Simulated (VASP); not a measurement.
Re: single point with PBE

The system is Re.

```xyz
2
Lattice="2.6823 0.0000 0.0000 -1.3412 2.3229 0.0000 0.0000 0.0000 3.9461" Properties=species:S:1:pos:R:3 pbc="T T T"
Re    0.0000    1.5486    0.9865
Re    1.3412    0.7743    2.9596
```

- Program: VASP 6.6.1
- Task: single point
- Functional: PBE
- Potentials or basis: VASP PAW PBE potentials, release 64 (Re)
- Cutoff: 520 eV
- k mesh: 18 × 18 × 10
- Occupations: gaussian, width 0.15 eV
- Spin: no spin polarisation
- Dipole correction: no
- Further INCAR settings: ALGO = Fast; EDIFF = 1e-07; NBANDS = 14

```
Pressure               : 115.4 GPa
Band gap on the k mesh : zero (bands 7 and 8 overlap by 4.39 eV)
```

Stress tensor (GPa, compression positive):
```
 93.99   0.00   0.00
  0.00  93.99   0.00
  0.00   0.00 158.19
```

Levels at points of the mesh, in eV from the Fermi level:
| k point | band 4 | band 5 | band 6 | band 7 | band 8 | band 9 | band 10 | band 11 |
| --- | --- | --- | --- | --- | --- | --- | --- | --- |
| (0.00, 0.00, 0.00) | -2.46 | -0.96 | -0.96 | -0.94 | -0.94 | -0.74 | 2.48 | 4.10 |
| (0.50, 0.00, 0.00) | -3.54 | -2.11 | -0.65 | 0.12 | 4.07 | 5.19 | 6.45 | 7.46 |
| (0.00, 0.00, 0.50) | -2.94 | -2.94 | -2.94 | -2.22 | -2.22 | 3.45 | 3.45 | 3.45 |
| (0.50, 0.00, 0.50) | -4.83 | -0.11 | -0.11 | 1.37 | 1.37 | 4.76 | 4.76 | 5.96 |

Wall time 91 s on 1 thread of Intel Xeon 8481C, on a shared host, peak memory 0.19 GiB.

Caveat: the stress differs along the axes, from 94 to 158 GPa; spin-orbit coupling is left out, which moves the levels of the heavy elements.
